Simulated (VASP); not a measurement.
A run of VASP 6.6.1:

File INCAR:

```
PREC = Accurate
ENCUT = 600
EDIFF = 1E-6
ISMEAR = 0
SIGMA = 0.02
LREAL = F
LASPH = T
NELM = 100
ALGO = Normal
ISIF = 3
LWAVE = F
LCHARG = F
GGA = PE
IBRION = 2
NSW = 100
EDIFFG = -0.005
```

The input KPOINTS:

```
Automatic mesh
0
Gamma
  4 4 4
```

The input POSCAR:

```
Cs2AgBiBr6
1.0
    0.0000000000      5.6161000000      5.6161000000
    5.6161000000      0.0000000000      5.6161000000
    5.6161000000      5.6161000000      0.0000000000
Cs Ag Bi Br
2 1 1 6
Direct
    0.2500000000      0.2500000000      0.2500000000
    0.7500000000      0.7500000000      0.7500000000
    0.5000000000      0.5000000000      0.5000000000
    0.0000000000      0.0000000000      0.0000000000
    0.2505500000      0.7494500000      0.2505500000
    0.2505500000      0.7494500000      0.7494500000
    0.7494500000      0.2505500000      0.7494500000
    0.7494500000      0.2505500000      0.2505500000
    0.2505500000      0.2505500000      0.7494500000
    0.7494500000      0.7494500000      0.2505500000
```

Potentials or basis: VASP PAW PBE potentials, release 64 (Cs_sv, Ag, Bi_d, Br).

Run with:

```console
$ cat potpaw_PBE.64/Cs_sv/POTCAR potpaw_PBE.64/Ag/POTCAR potpaw_PBE.64/Bi_d/POTCAR potpaw_PBE.64/Br/POTCAR > POTCAR
$ mpirun -np 1 vasp_std > vasp.out
```

Hardware: 1 thread of Intel(R) Xeon(R) 6975P-C (Granite Rapids), on a shared host.

**Question.** How long does it take, and how much memory?

**Answer.** Run time: 14 min on 1 thread of Intel(R) Xeon(R) 6975P-C (Granite Rapids) (shared host), peak memory 0.75 GiB. Counts: scf iterations 60, k points 8, ion steps 7.
